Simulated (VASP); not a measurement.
# BiC (P-6m2) in VASP: further runs

BiC is run at these levels: PBE; tasks: single point.

All numbers are computed with VASP 6.6.1; they aren't measurements. Logs are shortened: lines on timing, memory, paths and dates and some standing lists are left out, and cuts for length are marked.

### Step 1. The cell of the first run

The structure is hexagonal, space group P-6m2 (No. 187). Conventional cell: a = 3.448 Å, b = 3.448 Å, c = 3.363 Å, α = 90.00°, β = 90.00°, γ = 120.00°. Bi (site symmetry -6m2) has 6 C at 2.61 Å and 8 Bi at 3.36 to 3.45 Å within 3.5 Å. Within 3.5 Å of C (site symmetry -6m2) lie 6 Bi at 2.61 Å and 8 C at 3.36 to 3.45 Å.

### Step 2. Single point, PBE

File INCAR:

```
SYSTEM = BiC
ALGO = Normal
EDIFF = 1E-6
ENCUT = 600
GGA = PE
GGA_COMPAT = .False.
ISIF = 2
ISMEAR = 0
LASPH = .True.
LCHARG = .False.
LREAL = .False.
LWAVE = .False.
NBANDS = 16
NELM = 120
PREC = Accurate
SIGMA = 0.1
```

File KPOINTS:

```
k-points
0
Gamma
  6 6 6
  0 0 0
```

File POSCAR:

```
BiC
1.0
    3.4479211273      0.0000000000      0.0000000000
   -1.7239605637      2.9859872865      0.0000000000
    0.0000000000      0.0000000000      3.3629250267
Bi C
1 1
Direct
    0.0000000000      0.0000000000      0.0000000000
    0.6666666667      0.3333333333      0.5000000000
```

Potentials or basis: VASP PAW PBE potentials, release 64 (Bi_d, C).

The run is started by

```
$ cat potpaw_PBE.64/Bi_d/POTCAR potpaw_PBE.64/C/POTCAR > POTCAR
$ mpirun -np 1 vasp_std > vasp.out
```

OUTCAR:

```text
SYSTEM = BiC
   EDIFF = 1E-6
   ENCUT = 600
   GGA = PE
   ISIF = 2
   ISMEAR = 0
   LASPH = .True.
   LREAL = .False.
   NELM = 120
   PREC = Accurate

 ion  position               nearest neighbor table
   1  0.000  0.000  0.000-   2 2.61   2 2.61   2 2.61   2 2.61   2 2.61   2 2.61
   2  0.667  0.333  0.500-   1 2.61   1 2.61   1 2.61   1 2.61   1 2.61   1 2.61

  LATTYP: Found a hexagonal cell.
 ALAT       =     3.4479211273
 C/A-ratio  =     0.9753485949

  Lattice vectors:

 A1 = (   3.4479211273,   0.0000000000,   0.0000000000)
 A2 = (  -1.7239605637,   2.9859872865,   0.0000000000)
 A3 = (   0.0000000000,   0.0000000000,   3.3629250267)

Analysis of symmetry for initial positions (statically):
=====================================================================
 Subroutine PRICEL returns:
 Original cell was already a primitive cell.

 Routine SETGRP: Setting up the symmetry group for a
 hexagonal supercell.

 Subroutine GETGRP returns: Found 12 space group operations
 (whereof 12 operations were pure point group operations)
 out of a pool of 24 trial point group operations.

The static configuration has the point symmetry D_3h.

Analysis of symmetry for dynamics (positions and initial velocities):
=====================================================================
 Subroutine PRICEL returns:
 Original cell was already a primitive cell.

 Routine SETGRP: Setting up the symmetry group for a
 hexagonal supercell.

 Subroutine GETGRP returns: Found 12 space group operations
 (whereof 12 operations were pure point group operations)
 out of a pool of 24 trial point group operations.

The dynamic configuration has the point symmetry D_3h.

 Subroutine INISYM returns: Found 12 space group operations
 (whereof 12 operations are pure point group operations),
 and found     1 'primitive' translations

----------------------------------------------------------------------------------------

                                     Primitive cell

  volume of cell :      34.6228

  direct lattice vectors                    reciprocal lattice vectors
     3.447921127  0.000000000  0.000000000     0.290029836  0.167448804  0.000000000
    -1.723960564  2.985987286  0.000000000     0.000000000  0.334897608  0.000000000
     0.000000000  0.000000000  3.362925027     0.000000000  0.000000000  0.297360183

  length of vectors
     3.447921127  3.447921127  3.362925027     0.334897608  0.334897608  0.297360183

  position of ions in fractional coordinates (direct lattice)
     0.000000000  0.000000000  0.000000000
     0.666666667  0.333333333  0.500000000

  ion indices of the primitive-cell ions
   primitive index   ion index
                 1           1
                 2           2

----------------------------------------------------------------------------------------

 KPOINTS: k-points

Automatic generation of k-mesh.
 Grid dimensions read from file:
 generate k-points for:    6    6    6

 Generating k-lattice:

  Cartesian coordinates                     Fractional coordinates (reciprocal lattice)
     0.048338306  0.027908134  0.000000000     0.166666667  0.000000000  0.000000000
     0.000000000  0.055816268  0.000000000     0.000000000  0.166666667  0.000000000
     0.000000000  0.000000000  0.049560030     0.000000000  0.000000000  0.166666667

  Length of vectors
     0.055816268  0.055816268  0.049560030

  Shift w.r.t. Gamma in fractional coordinates (k-lattice)
     0.000000000  0.000000000  0.000000000

 Subroutine IBZKPT returns following result:
 ===========================================

 Found     28 irreducible k-points:

 Following reciprocal coordinates:
            Coordinates               Weight
  0.000000  0.000000  0.000000      1.000000
  0.166667 -0.000000  0.000000      6.000000
  0.333333  0.000000  0.000000      6.000000
  0.500000  0.000000  0.000000      3.000000
  0.166667  0.166667  0.000000      6.000000
  0.333333  0.166667  0.000000     12.000000
[... 16 lines left out ...]
  0.166667 -0.000000  0.500000      6.000000
  0.333333  0.000000  0.500000      6.000000
 [... further k-points ...]
   k-points           NKPTS =     28   k-points in BZ     NKDIM =     28   number of bands    NBANDS=     16
   number of dos      NEDOS =    301   number of ions     NIONS =      2
   total plane-waves  NPLWV =  21952
   dimension x,y,z NGX =    28 NGY =   28 NGZ =   28
   dimension x,y,z NGXF=    56 NGYF=   56 NGZF=   56
   ions per type =               1   1
   NGX,Y,Z   is equivalent  to a cutoff of  13.50, 13.50, 13.84 a.u.
   NGXF,Y,Z  is equivalent  to a cutoff of  27.00, 27.00, 27.68 a.u.
 SYSTEM =  BiC
   PREC   = accura    normal or accurate (medium, high low for compatibility)
   ISTART =      0    job   : 0-new  1-cont  2-samecut
   ICHARG =      2    charge: 1-file 2-atom 10-const
   ISPIN  =      1    spin polarized calculation?
   LNONCOLLINEAR =      F non collinear calculations
   LSORBIT =      F    spin-orbit coupling
   LASPH  =      T    aspherical Exc in radial PAW
   ENCUT  =  600.0 eV  44.10 Ry    6.64 a.u.   6.89  6.89  6.72*2*pi/ulx,y,z
   NELM   =    120;   NELMIN=  2; NELMDL= -5     # of ELM steps
   EDIFF  = 0.1E-05   stopping-criterion for ELM
   LREAL  =      F    real-space projection
   EDIFFG = 0.1E-04   stopping-criterion for IOM
   NSW    =      0    number of steps for IOM
   IBRION =     -1    ionic relax: 0-MD 1-quasi-New 2-CG
   NFREE  =      0    steps in history (QN), initial steepest desc. (CG)
   ISIF   =      2    stress and relaxation
   ISYM   =      2    0-nonsym 1-usesym 2-fastsym
   POTIM  = 0.5000    time-step for ionic-motion
   TEBEG  =    0.0;   TEEND  =   0.0 temperature during run
   PSTRESS=    0.0 pullay stress
   NELECT =      19.0000    total number of electrons
   NUPDOWN=      -1.0000    fix difference up-down
   EMIN   =  10.00;   EMAX   =-10.00  energy-range for DOS
   EFERMI =   0.00;   METHOD = LEGACY
   ISMEAR =     0;   SIGMA  =   0.10  broadening in eV -4-tet -1-fermi 0-gaus
   EFERMI_NEDOS =   21; number of points for ismear=-14 and -15
   IALGO  =     38    algorithm
   IMIX   =      4    mixing-type and parameters
     AMIX     =   0.40;   BMIX     =  1.00
     AMIX_MAG =   1.60;   BMIX_MAG =  1.00
  volume/ion in A,a.u.               =      17.31       116.82
  Fermi-wavevector in a.u.,A,eV,Ry     =   1.340310  2.532818 24.441921  1.796431
  Thomas-Fermi vector in A             =   2.468633
   LORBIT       =      0    0 simple, 1 ext, 2 COOP (PROOUT), +10 PAW based schemes
   GGA     = PE    functional components
   LHFCALC =     F    Hartree Fock is set to
   AEXX    =    0.0000 exact exchange contribution
   IVDW    =     0    specifies the selected vdW correction
   LEPSILON=     F    determine dielectric tensor
   LRPA    =     F    only Hartree local field effects (RPA)
 non-spin polarized calculation
 Gauss-broadening in eV      SIGMA  =   0.10
  energy-cutoff  :      600.00
  volume of cell :       34.62
 maximum number of plane-waves:      1174
 NGX is ok and might be reduce to    28

 number of electron      19.0000006 magnetization

 Free energy of the ion-electron system (eV)
  ---------------------------------------------------
  ext. energy  EPLUGINS =         0.00000000
  ---------------------------------------------------
  free energy    TOTEN  =        -9.17927662 eV

  energy without entropy =       -9.17367935  energy(sigma->0) =       -9.17647798

 E-fermi :   8.5809     XC(G=0): -11.2182

 val. band max:        8.5700790092   @ k =   0.5000   0.0000   0.5000
 cond. band min:       8.6030229529   @ k =   0.5000   0.0000   0.1667
 fundamental gap:      0.0329439437
 Fermi energy:         8.5809106574

 k-point     1 :       0.0000    0.0000    0.0000
  band No.  band energies     occupation
      1     -14.4788      2.00000
      2     -14.3903      2.00000
      3     -14.3903      2.00000
      4     -14.2067      2.00000
      5     -14.2067      2.00000
      6      -6.4885      2.00000
[... 8 lines left out ...]
     15      17.2049      0.00000
     16      22.7183      0.00000

 k-point     2 :       0.1667   -0.0000    0.0000
  band No.  band energies     occupation
      1     -14.4608      2.00000
      2     -14.3937      2.00000
      3     -14.3478      2.00000
      4     -14.2274      2.00000
      5     -14.2113      2.00000
      6      -6.0400      2.00000
[... 8 lines left out ...]
     15      19.3467      0.00000
     16      22.2585      0.00000

 k-point     3 :       0.3333    0.0000    0.0000
  band No.  band energies     occupation
      1     -14.4616      2.00000
      2     -14.3659      2.00000
      3     -14.2685      2.00000
      4     -14.2616      2.00000
      5     -14.2204      2.00000
      6      -4.7442      2.00000
[... 8 lines left out ...]
     15      20.5499      0.00000
     16      22.7142      0.00000

 k-point     4 :       0.5000    0.0000    0.0000
  band No.  band energies     occupation
      1     -14.4725      2.00000
      2     -14.3423      2.00000
      3     -14.2889      2.00000
      4     -14.2250      2.00000
      5     -14.2179      2.00000
      6      -3.3827      2.00000
[... 8 lines left out ...]
     15      21.9130      0.00000
     16      22.3469      0.00000
[... 324 lines left out ...]
 k-point    22 :       0.0000    0.0000    0.5000
  band No.  band energies     occupation
      1     -14.3779      2.00000
      2     -14.3779      2.00000
      3     -14.2810      2.00000
      4     -14.2759      2.00000
      5     -14.2759      2.00000
      6      -3.7482      2.00000
[... 8 lines left out ...]
     15      20.4568      0.00000
     16      20.4569      0.00000

 k-point    23 :       0.1667   -0.0000    0.5000
  band No.  band energies     occupation
      1     -14.3875      2.00000
      2     -14.3370      2.00000
      3     -14.3079      2.00000
      4     -14.2826      2.00000
      5     -14.2505      2.00000
      6      -3.3021      2.00000
[... 8 lines left out ...]
     15      19.7056      0.00000
     16      21.4288      0.00000

 k-point    24 :       0.3333    0.0000    0.5000
  band No.  band energies     occupation
      1     -14.4142      2.00000
      2     -14.3703      2.00000
      3     -14.2962      2.00000
      4     -14.2540      2.00000
      5     -14.1834      2.00000
      6      -2.0371      2.00000
[... 8 lines left out ...]
     15      20.6215      0.00000
     16      23.5678      0.00000

 [... further k-points ...]
[... 5 lines left out ...]
  --------------------------------------------------------------------------------------
  -------------------------------------------------------------------------------------
  Total        0.9730897      0.9730897     -1.2760907     -0.0000000      0.0000000      0.0000000
  in kB       45.0299024     45.0299024    -59.0513271     -0.0000000      0.0000000      0.0000000
  external PRESSURE =      10.3361593 kB  Pullay stress =       0.0000000 kB

 VOLUME and BASIS-vectors are now :
 -----------------------------------------------------------------------------
  energy-cutoff  :      600.00
  volume of cell :       34.62
      direct lattice vectors                 reciprocal lattice vectors
     3.447921127  0.000000000  0.000000000     0.290029836  0.167448804  0.000000000
    -1.723960564  2.985987286  0.000000000     0.000000000  0.334897608  0.000000000
     0.000000000  0.000000000  3.362925027     0.000000000  0.000000000  0.297360183

 POSITION                                       TOTAL-FORCE (eV/Angst)
 -----------------------------------------------------------------------------------
      0.00000      0.00000      0.00000        -0.000000      0.000000      0.000000
      1.72396      0.99533      1.68146         0.000000     -0.000000      0.000000
 -----------------------------------------------------------------------------------
    total drift:                               -0.000000      0.000000      0.000000

  FREE ENERGIE OF THE ION-ELECTRON SYSTEM (eV)
  ---------------------------------------------------
  free  energy   TOTEN  =        -9.1792766194 eV

  energy  without entropy=       -9.1736793496  energy(sigma->0) =       -9.17647798
```

Wall time 21 s (1 thread of Intel Xeon 8259CL, shared host); peak memory 0.16 GiB.

Results:

* Free energy: -9.1793 eV
* Pressure: 1.0 GPa
* Band gap on the k mesh: zero (an odd number of electrons rules out a gap without spin polarisation)

Caveat: the stress differs along the axes, from -6 to 5 GPa; spin-orbit coupling is left out, which moves the levels of the heavy elements; an odd number of electrons without spin polarisation forces a metal; a magnetic or distorted state may lie lower.

(Part 1 of 2 ends here.)

The gap in the log of VASP goes by the Fermi energy; the results here count the filled bands.